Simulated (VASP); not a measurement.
# TaN: relaxation of cell and atoms with r2SCAN+U

The system is TaN.

```
Ta N
1.0
     0.00000    2.17900    2.17900
     2.17900    0.00000    2.17900
     2.17900    2.17900    0.00000
Ta N
1 1
Direct
  0.50000 0.50000 0.50000
  0.00000 0.00000 0.00000
```

| Property | Result |
| --- | --- |
| Program | VASP 6.6.1 |
| Task | relaxation of cell and atoms |
| Functional | r2SCAN |
| Potentials or basis | VASP PAW PBE potentials, release 64 (Ta_sv_GW, N) |
| Cutoff | 770 eV |
| k mesh | 10 × 10 × 10 |
| Occupations | fermi-dirac, width 0.05 eV |
| Spin | no spin polarisation |
| Hubbard terms | Ta d U = 4.0 eV |
| Dipole correction | no |
| Further INCAR settings | ALGO = Normal; EDIFF = 1e-07; IBRION = 2; EDIFFG = -0.01; NSW = 60; ISIF = 3 |

The relaxed volume is 11.00 Å³/atom. The relaxed cell is a = 3.145 Å, b = 3.145 Å, c = 3.145 Å, α = 60.00°, β = 60.00°, γ = 60.00°, the space group after relaxing (to 0.1 Å) is Fm-3m (No. 225) and the energy gained by relaxing is 44.2 meV/atom. The ionic steps are 4, the pressure after relaxing is -0.1 GPa and the band gap on the k mesh is zero (bands 9 and 10 overlap by 3.95 eV).

The path:
```tsv
step	energy change (eV)	largest force (eV/Å)	pressure (GPa)	volume (Å³)
1	0.0000	0.0000	23.17	20.69
2	0.3619	0.0000	-35.78	25.50
3	-0.0882	0.0000	-1.09	22.06
4	-0.0884	0.0000	-0.09	21.99
```

Final structure:
```xyz
2
Lattice="0.0000 2.2237 2.2237 2.2237 0.0000 2.2237 2.2237 2.2237 0.0000" Properties=species:S:1:pos:R:3 pbc="T T T"
Ta    2.2237    2.2237    2.2237
N     0.0000    0.0000    0.0000
```

Levels at points of the mesh, in eV from the Fermi level:
```
           k point  band 6  band 7  band 8  band 9  band 10  band 11  band 12  band 13
(0.00, 0.00, 0.00)   -4.34   -4.34   -4.34   -2.00    -2.00    -2.00     0.57     0.99
(0.50, 0.00, 0.00)  -10.87   -7.73   -7.73    1.95     1.97     1.97     3.33     7.74
(0.50, 0.50, 0.00)   -7.44   -5.43   -5.24   -5.24     2.61     3.55     3.55     4.58
```

Eigenvalues of the final occupation matrices:
```
    site  spin  trace               eigenvalues
site 1 d     1   1.10  0.17 0.17 0.25 0.25 0.25
site 1 d     2   1.10  0.17 0.17 0.25 0.25 0.25
```

Wall time 7 min on 1 thread of Intel(R) Xeon(R) Platinum 8488C (Sapphire Rapids), with other jobs on the host, peak memory 0.19 GiB.

Caveat: the PAW data sets were made with another functional, which shifts forces and pressure a little; spin-orbit coupling is left out, which moves the levels of the heavy elements; U without spin polarisation on a metal has little footing. Zero-point motion and thermal expansion aren't in these numbers.
